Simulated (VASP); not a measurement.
**Sn: single point with r2SCAN+rVV10**

Crystal: Sn.

```
CELL_PARAMETERS angstrom
0.00000 3.26694 3.26694
3.26694 0.00000 3.26694
3.26694 3.26694 0.00000
ATOMIC_POSITIONS crystal
Sn 0.75000 0.75000 0.75000
Sn 0.50000 0.50000 0.50000
```

This isn't the form of Sn at room conditions, which is tetragonal (white tin).

* Program: VASP 6.6.1
* Task: single point
* Functional: r2SCAN
* Dispersion: rVV10
* Potentials or basis: VASP PAW PBE potentials, release 64 (Sn_d)
* Cutoff: 520 eV
* k mesh: 7 × 7 × 7
* Occupations: fermi-dirac, width 0.05 eV
* Spin: no spin polarisation
* Dipole correction: no
* Further INCAR settings: ALGO = Normal; EDIFF = 1e-07; NBANDS = 21

```yaml
Pressure: 0.0 GPa
Band_gap_on_the_k_mesh: zero (filled and empty bands touch)
```

Levels at points of the mesh, in eV from the Fermi level:
| k point | band 10 | band 11 | band 12 | band 13 | band 14 | band 15 | band 16 | band 17 | band 18 | band 19 |
| --- | --- | --- | --- | --- | --- | --- | --- | --- | --- | --- |
| (0.00, 0.00, 0.00) | -21.95 | -10.99 | -0.49 | 0.02 | 0.02 | 0.02 | 2.22 | 2.22 | 2.22 | 5.27 |

Run time: 2.4 min on 1 thread of Intel(R) Xeon(R) Platinum 8488C (Sapphire Rapids), with other jobs on the host, peak memory 0.39 GiB.

Caveat: the PAW data sets were made with another functional, which shifts forces and pressure a little; spin-orbit coupling is left out, which moves the levels of the heavy elements.
